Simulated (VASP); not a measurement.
# SnSe (Fm-3m) in VASP: single point with LDA

Aim: the single point of SnSe with LDA.

Everything below comes from runs of VASP 6.6.1. Logs are shortened: lines on timing, memory, paths and dates and some standing lists are left out, and cuts for length are marked.

## 1. The cell of the first run

The structure is cubic, space group Fm-3m (No. 225). Conventional cell: a = 6.020 Å, b = 6.020 Å, c = 6.020 Å, α = 90.00°, β = 90.00°, γ = 90.00°. Sn (site symmetry m-3m) has 6 Se at 3.01 Å within 4.0 Å. Within 4.0 Å of Se (site symmetry m-3m) lie 6 Sn at 3.01 Å.

## 2. Single point, LDA

INCAR reads:

```
SYSTEM = SnSe
ALGO = Normal ; EDIFF = 1E-6
ENCUT = 500 ; GGA_COMPAT = .FALSE.
ISIF = 2 ; ISMEAR = 0
LASPH = .TRUE. ; LCHARG = .FALSE.
LREAL = .FALSE. ; LWAVE = .FALSE.
NBANDS = 17 ; NELM = 120
PREC = Accurate ; SIGMA = 0.01
```

KPOINTS reads:

```
k-points
0
G
  5 5 5
  0 0 0
```

POSCAR reads:

```
SnSe
1.0
    0.0000000000      3.0100000000      3.0100000000
    3.0100000000      0.0000000000      3.0100000000
    3.0100000000      3.0100000000      0.0000000000
Sn Se
1 1
Direct
    0.0000000000      0.0000000000      0.0000000000
    0.5000000000      0.5000000000      0.5000000000
```

Potentials or basis: VASP PAW LDA potentials, release 64 (Sn_d, Se).

The run is started by

```console
> cat potpaw_LDA.64/Sn_d/POTCAR potpaw_LDA.64/Se/POTCAR > POTCAR
> mpirun -np 1 vasp_std > vasp.out
```

OUTCAR:

```text
SYSTEM = SnSe
   EDIFF = 1E-6
   ENCUT = 500
   ISIF = 2
   ISMEAR = 0
   LASPH = .TRUE.
   LREAL = .FALSE.
   NELM = 120
   PREC = Accurate

 ion  position               nearest neighbor table
   1  0.000  0.000  0.000-   2 3.01   2 3.01   2 3.01   2 3.01   2 3.01   2 3.01
   2  0.500  0.500  0.500-   1 3.01   1 3.01   1 3.01   1 3.01   1 3.01   1 3.01

  LATTYP: Found a face centered cubic cell.
 ALAT       =     6.0200000000

  Lattice vectors:

 A1 = (   0.0000000000,   3.0100000000,   3.0100000000)
 A2 = (   3.0100000000,   0.0000000000,   3.0100000000)
 A3 = (   3.0100000000,   3.0100000000,   0.0000000000)

Analysis of symmetry for initial positions (statically):
=====================================================================
 Subroutine PRICEL returns:
 Original cell was already a primitive cell.

 Routine SETGRP: Setting up the symmetry group for a
 face centered cubic supercell.

 Subroutine GETGRP returns: Found 48 space group operations
 (whereof 48 operations were pure point group operations)
 out of a pool of 48 trial point group operations.

The static configuration has the point symmetry O_h .

Analysis of symmetry for dynamics (positions and initial velocities):
=====================================================================
 Subroutine PRICEL returns:
 Original cell was already a primitive cell.

 Routine SETGRP: Setting up the symmetry group for a
 face centered cubic supercell.

 Subroutine GETGRP returns: Found 48 space group operations
 (whereof 48 operations were pure point group operations)
 out of a pool of 48 trial point group operations.

The dynamic configuration has the point symmetry O_h .

 Subroutine INISYM returns: Found 48 space group operations
 (whereof 48 operations are pure point group operations),
 and found     1 'primitive' translations

----------------------------------------------------------------------------------------

                                     Primitive cell

  volume of cell :      54.5418

  direct lattice vectors                    reciprocal lattice vectors
     0.000000000  3.010000000  3.010000000    -0.166112957  0.166112957  0.166112957
     3.010000000  0.000000000  3.010000000     0.166112957 -0.166112957  0.166112957
     3.010000000  3.010000000  0.000000000     0.166112957  0.166112957 -0.166112957

  length of vectors
     4.256782823  4.256782823  4.256782823     0.287716081  0.287716081  0.287716081

  position of ions in fractional coordinates (direct lattice)
     0.000000000  0.000000000  0.000000000
     0.500000000  0.500000000  0.500000000

  ion indices of the primitive-cell ions
   primitive index   ion index
                 1           1
                 2           2

----------------------------------------------------------------------------------------

 KPOINTS: k-points

Automatic generation of k-mesh.
 Grid dimensions read from file:
 generate k-points for:    5    5    5

 Generating k-lattice:

  Cartesian coordinates                     Fractional coordinates (reciprocal lattice)
    -0.033222591  0.033222591  0.033222591     0.200000000  0.000000000  0.000000000
     0.033222591 -0.033222591  0.033222591     0.000000000  0.200000000  0.000000000
     0.033222591  0.033222591 -0.033222591     0.000000000  0.000000000  0.200000000

  Length of vectors
     0.057543216  0.057543216  0.057543216

  Shift w.r.t. Gamma in fractional coordinates (k-lattice)
     0.000000000  0.000000000  0.000000000

 Subroutine IBZKPT returns following result:
 ===========================================

 Found     10 irreducible k-points:

 Following reciprocal coordinates:
            Coordinates               Weight
  0.000000  0.000000  0.000000      1.000000
  0.200000  0.000000  0.000000      8.000000
  0.400000  0.000000  0.000000      8.000000
  0.200000  0.200000  0.000000      6.000000
  0.400000  0.200000  0.000000     24.000000
 -0.400000  0.200000  0.000000     24.000000
 -0.200000  0.200000  0.000000     12.000000
  0.400000  0.400000  0.000000      6.000000
 -0.400000  0.400000  0.000000     12.000000
 -0.400000  0.400000  0.200000     24.000000
   k-points           NKPTS =     10   k-points in BZ     NKDIM =     10   number of bands    NBANDS=     17
   number of dos      NEDOS =    301   number of ions     NIONS =      2
   total plane-waves  NPLWV =  32768
   dimension x,y,z NGX =    32 NGY =   32 NGZ =   32
   dimension x,y,z NGXF=    64 NGYF=   64 NGZF=   64
   ions per type =               1   1
   NGX,Y,Z   is equivalent  to a cutoff of  12.50, 12.50, 12.50 a.u.
   NGXF,Y,Z  is equivalent  to a cutoff of  24.99, 24.99, 24.99 a.u.
 SYSTEM =  SnSe
   PREC   = accura    normal or accurate (medium, high low for compatibility)
   ISTART =      0    job   : 0-new  1-cont  2-samecut
   ICHARG =      2    charge: 1-file 2-atom 10-const
   ISPIN  =      1    spin polarized calculation?
   LNONCOLLINEAR =      F non collinear calculations
   LSORBIT =      F    spin-orbit coupling
   LASPH  =      T    aspherical Exc in radial PAW
   ENCUT  =  500.0 eV  36.75 Ry    6.06 a.u.   7.76  7.76  7.76*2*pi/ulx,y,z
   NELM   =    120;   NELMIN=  2; NELMDL= -5     # of ELM steps
   EDIFF  = 0.1E-05   stopping-criterion for ELM
   LREAL  =      F    real-space projection
   EDIFFG = 0.1E-04   stopping-criterion for IOM
   NSW    =      0    number of steps for IOM
   IBRION =     -1    ionic relax: 0-MD 1-quasi-New 2-CG
   NFREE  =      0    steps in history (QN), initial steepest desc. (CG)
   ISIF   =      2    stress and relaxation
   ISYM   =      2    0-nonsym 1-usesym 2-fastsym
   POTIM  = 0.5000    time-step for ionic-motion
   TEBEG  =    0.0;   TEEND  =   0.0 temperature during run
   PSTRESS=    0.0 pullay stress
   NELECT =      20.0000    total number of electrons
   NUPDOWN=      -1.0000    fix difference up-down
   EMIN   =  10.00;   EMAX   =-10.00  energy-range for DOS
   EFERMI =   0.00;   METHOD = LEGACY
   ISMEAR =     0;   SIGMA  =   0.01  broadening in eV -4-tet -1-fermi 0-gaus
   EFERMI_NEDOS =   21; number of points for ismear=-14 and -15
   IALGO  =     38    algorithm
   IMIX   =      4    mixing-type and parameters
     AMIX     =   0.40;   BMIX     =  1.00
     AMIX_MAG =   1.60;   BMIX_MAG =  1.00
  volume/ion in A,a.u.               =      27.27       184.03
  Fermi-wavevector in a.u.,A,eV,Ry     =   1.171768  2.214321 18.681350  1.373040
  Thomas-Fermi vector in A             =   2.308207
   LORBIT       =      0    0 simple, 1 ext, 2 COOP (PROOUT), +10 PAW based schemes
   GGA     = CA    functional components
   LHFCALC =     F    Hartree Fock is set to
   AEXX    =    0.0000 exact exchange contribution
   IVDW    =     0    specifies the selected vdW correction
   LEPSILON=     F    determine dielectric tensor
   LRPA    =     F    only Hartree local field effects (RPA)
 non-spin polarized calculation
 Gauss-broadening in eV      SIGMA  =   0.01
  energy-cutoff  :      500.00
  volume of cell :       54.54
 maximum number of plane-waves:      1411
   NGX = 15   NGY = 15   NGZ = 15

 number of electron      20.0000006 magnetization

 Free energy of the ion-electron system (eV)
  ---------------------------------------------------
  ext. energy  EPLUGINS =         0.00000000
  ---------------------------------------------------
  free energy    TOTEN  =        -9.50075124 eV

  energy without entropy =       -9.50075124  energy(sigma->0) =       -9.50075124

 E-fermi :   5.4114     XC(G=0):  -9.8857

 val. band max:        5.2849429701   @ k =  -0.2000   0.2000   0.0000
 cond. band min:       6.1552863165   @ k =  -0.2000   0.2000   0.0000
 fundamental gap:      0.8703433464
 Fermi energy:         5.4114230384

 k-point     1 :       0.0000    0.0000    0.0000
  band No.  band energies     occupation
      1     -16.0919      2.00000
      2     -16.0919      2.00000
      3     -16.0895      2.00000
      4     -16.0895      2.00000
      5     -16.0895      2.00000
      6      -8.4500      2.00000
[... 9 lines left out ...]
     16      11.2856      0.00000
     17      13.5881      0.00000

 k-point     2 :       0.2000    0.0000    0.0000
  band No.  band energies     occupation
      1     -16.0943      2.00000
      2     -16.0943      2.00000
      3     -16.0886      2.00000
      4     -16.0852      2.00000
      5     -16.0852      2.00000
      6      -8.1800      2.00000
[... 9 lines left out ...]
     16      12.1620      0.00000
     17      15.8437      0.00000

 k-point     3 :       0.4000    0.0000    0.0000
  band No.  band energies     occupation
      1     -16.0988      2.00000
      2     -16.0988      2.00000
      3     -16.0872      2.00000
      4     -16.0779      2.00000
      5     -16.0779      2.00000
      6      -7.6287      2.00000
[... 9 lines left out ...]
     16      14.4324      0.00000
     17      16.4211      0.00000

 k-point     4 :       0.2000    0.2000    0.0000
  band No.  band energies     occupation
      1     -16.0995      2.00000
      2     -16.0918      2.00000
      3     -16.0892      2.00000
      4     -16.0834      2.00000
      5     -16.0834      2.00000
      6      -8.0904      2.00000
[... 9 lines left out ...]
     16      13.5468      0.00000
     17      14.1348      0.00000

 k-point     5 :       0.4000    0.2000    0.0000
  band No.  band energies     occupation
      1     -16.1055      2.00000
      2     -16.0914      2.00000
      3     -16.0902      2.00000
      4     -16.0791      2.00000
      5     -16.0766      2.00000
      6      -7.6231      2.00000
[... 9 lines left out ...]
     16      15.4894      0.00000
     17      16.5223      0.00000

 k-point     6 :      -0.4000    0.2000    0.0000
  band No.  band energies     occupation
      1     -16.1041      2.00000
      2     -16.0955      2.00000
      3     -16.0846      2.00000
      4     -16.0796      2.00000
      5     -16.0767      2.00000
      6      -7.3965      2.00000
[... 9 lines left out ...]
     16      14.4403      0.00000
     17      17.1515      0.00000

 k-point     7 :      -0.2000    0.2000    0.0000
  band No.  band energies     occupation
      1     -16.0973      2.00000
      2     -16.0964      2.00000
      3     -16.0869      2.00000
      4     -16.0829      2.00000
      5     -16.0799      2.00000
      6      -7.8041      2.00000
[... 9 lines left out ...]
     16      14.8009      0.00000
     17      15.2217      0.00000

 k-point     8 :       0.4000    0.4000    0.0000
  band No.  band energies     occupation
      1     -16.1171      2.00000
      2     -16.0955      2.00000
      3     -16.0848      2.00000
      4     -16.0732      2.00000
      5     -16.0732      2.00000
      6      -7.3779      2.00000
[... 9 lines left out ...]
     16      16.6917      0.00000
     17      17.7018      0.00000

 k-point     9 :      -0.4000    0.4000    0.0000
  band No.  band energies     occupation
      1     -16.1155      2.00000
      2     -16.0917      2.00000
      3     -16.0876      2.00000
      4     -16.0746      2.00000
      5     -16.0730      2.00000
      6      -7.2289      2.00000
[... 9 lines left out ...]
     16      15.9199      0.00000
     17      17.5772      0.00000

 k-point    10 :      -0.4000    0.4000    0.2000
  band No.  band energies     occupation
      1     -16.1100      2.00000
      2     -16.0913      2.00000
      3     -16.0875      2.00000
      4     -16.0797      2.00000
      5     -16.0733      2.00000
      6      -7.2979      2.00000
[... 9 lines left out ...]
     16      16.5690      0.00000
     17      16.7088      0.00000

------------------------ aborting loop because EDIFF is reached ----------------------------------------

  FORCE on cell =-STRESS in cart. coord.  units (eV):
  Direction    XX          YY          ZZ          XY          YZ          ZX
  --------------------------------------------------------------------------------------
  -------------------------------------------------------------------------------------
  Total       -1.1653063     -1.1653063     -1.1653063      0.0000000     -0.0000000      0.0000000
  in kB      -34.2311270    -34.2311270    -34.2311270      0.0000000     -0.0000000      0.0000000
  external PRESSURE =     -34.2311270 kB  Pullay stress =       0.0000000 kB

 VOLUME and BASIS-vectors are now :
 -----------------------------------------------------------------------------
  energy-cutoff  :      500.00
  volume of cell :       54.54
      direct lattice vectors                 reciprocal lattice vectors
     0.000000000  3.010000000  3.010000000    -0.166112957  0.166112957  0.166112957
     3.010000000  0.000000000  3.010000000     0.166112957 -0.166112957  0.166112957
     3.010000000  3.010000000  0.000000000     0.166112957  0.166112957 -0.166112957

 POSITION                                       TOTAL-FORCE (eV/Angst)
 -----------------------------------------------------------------------------------
      0.00000      0.00000      0.00000        -0.000000     -0.000000      0.000000
      3.01000      3.01000      3.01000         0.000000      0.000000     -0.000000
 -----------------------------------------------------------------------------------
    total drift:                                0.000000     -0.000000     -0.000000

  FREE ENERGIE OF THE ION-ELECTRON SYSTEM (eV)
  ---------------------------------------------------
  free  energy   TOTEN  =        -9.5007512426 eV

  energy  without entropy=       -9.5007512426  energy(sigma->0) =       -9.50075124
```

Wall time 9.3 s (1 thread of Intel Xeon 8259CL, shared host); peak memory 0.15 GiB.

What came out:

| Property | Result |
| --- | --- |
| Free energy | -9.5008 eV |
| Pressure | -3.4 GPa |

Levels at points of the mesh, in eV from the Fermi level:
```tsv
k point	band 7	band 8	band 9	band 10	band 11	band 12	band 13	band 14
(0.00, 0.00, 0.00)	-5.18	-2.16	-2.16	-2.16	4.22	4.22	4.22	5.87
```

Caveat: this odd mesh misses L, where the gap lies, so gap, dielectric constants and Born charges aren't listed; spin-orbit coupling is left out, which moves the levels of the heavy elements.
